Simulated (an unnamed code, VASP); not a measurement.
## Li2O in VASP and in the unnamed code

```
Li O
1.0
     1.63859    0.94604    2.67569
    -1.63859    0.94604    2.67569
     0.00000   -1.89209    2.67569
Li O
2 1
Direct
  0.74999 0.74999 0.74999
  0.25001 0.25001 0.25001
  0.00000 0.00000 0.00000
```

Alike in both runs: functional PBE; k mesh 6 × 6 × 6; occupations gaussian, width 0.1 eV; no spin polarisation.

The unnamed code relaxed the structure, and its values are those at the end. VASP's run is a single point on that final structure, the one shown.

|  | VASP | unnamed code |
| --- | --- | --- |
| version | VASP 6.6.1 | unnamed code |
| potentials or method | VASP PAW PBE potentials, release 64 (Li_sv, O), cutoff 750 eV | scalar-relativistic, plane waves, PAW |
| valence electrons in the cell | 12 | 12 |

```csv
,VASP,unnamed code,unnamed code less VASP
gap on the k mesh at the Fermi level (eV),4.96,4.97,+0.013
least direct gap on the mesh (eV),5.20,5.19,-0.001
pressure (GPa),-0.8,-0.4,+0.35
```

With one functional, cell and mesh, what is left measures potentials, basis and numerics.

Cost of the runs:

- unnamed code: 6.9 s of wall time on 1 thread (processor not recorded), started by `dft run input.yaml --threads 1 --pin off --max-ram 1331MiB --backend cpu --events-out ev --progress --plain --runs-dir out`.

Each time is that of a single run on a host shared with other jobs, which can slow it. The unnamed code's time covers its whole relaxation, of 6 steps. The unnamed code was a development build. These times show the scale of the cost.
